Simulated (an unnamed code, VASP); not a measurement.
# Two plane-wave programs on SiO2

```
Si O
1.0
     4.18518    0.00000    0.00000
     0.00000    4.18518    0.00000
     0.00000    0.00000    2.66891
Si O
2 4
Direct
  0.00000 0.00000 0.00000
  0.50000 0.50000 0.50000
  0.30610 0.30610 0.00000
  0.19390 0.80610 0.50000
  0.69390 0.69390 0.00000
  0.80610 0.19390 0.50000
```

Alike in both runs: functional r2SCAN; k mesh 6 × 6 × 8; occupations gaussian, width 0.02 eV; no spin polarisation.

The unnamed code relaxed the structure, and its values are those at the end. VASP's run is a single point on that final structure, the one shown.

```csv
,VASP,unnamed code
version,VASP 6.6.1,unnamed code
potentials or method,"VASP PAW PBE potentials, release 64 (Si, O)","scalar-relativistic, plane waves, PAW"
plane-wave cutoff (eV),660,500
valence electrons in the cell,32,32
```

VASP gave:

- gap on the k mesh at the Fermi level (eV): 6.51
- least direct gap on the mesh (eV): 6.51
- pressure (GPa): -0.1
- rms of the force components (eV/Å): 0.009

Q: What did the unnamed code give for the same quantities?

A: gap on the k mesh at the Fermi level (eV): 6.51; least direct gap on the mesh (eV): 6.51; pressure (GPa): 0.0; rms of the force components (eV/Å): 0.000.

VASP's potentials were made for PBE, not for r2SCAN.

Cost of the runs:

- unnamed code: 35 s of wall time on 1 thread of an Intel Xeon at 2.7 GHz, started by `dft run input.yaml --threads 1 --pin off --max-ram 3072MiB --backend cpu --events-out ev --progress --plain --runs-dir out`.

Each time is that of a single run on a shared host, so it is rough. The unnamed code's time covers its whole relaxation, of 6 steps. The unnamed code was a development build.
